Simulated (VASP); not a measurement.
## Mg2NCl: single point with PBE+D3(BJ)

Crystal: Mg2NCl.

```
Mg N Cl
1.0
    -3.32133   -1.91757    6.00298
     3.32133   -1.91757    6.00298
     0.00000    3.83514    6.00298
Mg N Cl
8 4 4
Direct
  0.24095 0.21728 0.22353
  0.79686 0.77265 0.77323
  0.73133 0.70589 0.21863
  0.31098 0.26194 0.77213
  0.74693 0.21474 0.70782
  0.28365 0.78119 0.27391
  0.21380 0.72691 0.72299
  0.77718 0.28865 0.26010
  0.49211 0.49647 0.50448
  0.00610 0.99309 0.49212
  0.02858 0.47532 0.00218
  0.51482 0.97919 0.98842
  0.98140 0.01503 0.00074
  0.49464 0.51631 0.02307
  0.46840 0.00726 0.53677
  0.96938 0.50461 0.47714
```

* Program: VASP 6.6.1
* Task: single point
* Functional: PBE
* Dispersion: D3(BJ)
* Potentials or basis: VASP PAW PBE potentials, release 64 (Mg, N, Cl)
* Cutoff: 520 eV
* k mesh: 2 × 2 × 2
* Occupations: fermi-dirac, width 0.05 eV
* Spin: no spin polarisation
* Dipole correction: no
* Further INCAR settings: LREAL = Auto; ALGO = Normal; EDIFF = 1e-06; NBANDS = 46

```yaml
Pressure: -1.5 GPa
Largest_force: 1.473 eV/Å
Band_gap_on_the_k_mesh: 2.27 eV
Dispersion_energy_per_atom: -0.290 eV
```

Forces in eV/Å, atoms in the order of the input:
```
Mg  -0.011  0.037 -0.385
Mg  -0.087  0.138 -0.897
Mg   0.227 -0.025  0.365
Mg   0.608  0.491 -0.313
Mg   0.360  0.188 -0.111
Mg  -0.093  0.101 -0.377
Mg  -0.826 -0.162  0.275
Mg  -0.668  0.405 -0.040
N   -0.388 -0.790  0.495
N    0.073 -0.019  0.234
N    1.123 -0.403 -0.271
N    0.115  0.203  1.455
Cl   0.062  0.194 -0.153
Cl  -0.217 -0.040 -0.523
Cl  -0.215 -0.547 -0.443
Cl  -0.063  0.229  0.689
```

Stress tensor (GPa, compression positive):
```
-2.33  0.06  0.03
 0.06 -2.02 -0.34
 0.03 -0.34 -0.18
```

Levels at points of the mesh, in eV from the valence-band top:
| k point | band 30 | band 31 | band 32 | band 33 | band 34 | band 35 |
| --- | --- | --- | --- | --- | --- | --- |
| (0.00, 0.00, 0.00) | -0.60 | -0.01 | 0.00 | 2.27 | 3.37 | 3.55 |
| (0.50, 0.00, 0.00) | -0.76 | -0.42 | -0.35 | 3.86 | 4.09 | 4.38 |
| (0.00, 0.50, 0.00) | -0.77 | -0.45 | -0.31 | 3.95 | 4.03 | 4.48 |
| (0.00, 0.00, 0.50) | -0.73 | -0.40 | -0.34 | 3.91 | 4.12 | 4.54 |
| (0.50, 0.50, 0.00) | -0.81 | -0.43 | -0.37 | 4.45 | 4.62 | 5.14 |
| (0.50, 0.00, 0.50) | -0.78 | -0.48 | -0.35 | 4.51 | 4.61 | 5.18 |
| (0.00, 0.50, 0.50) | -0.81 | -0.45 | -0.38 | 4.49 | 4.82 | 5.17 |
| (0.50, 0.50, 0.50) | -0.72 | -0.03 | -0.02 | 4.40 | 4.45 | 4.60 |

It took 2.1 min on 1 thread of Intel(R) Xeon(R) 6975P-C (Granite Rapids), on a shared host, peak memory 0.41 GiB.

Caveat: the k points lie up to 0.57 Å⁻¹ apart; forces of over 1 eV/Å act on the atoms, so gaps and moduli don't describe the material at rest.
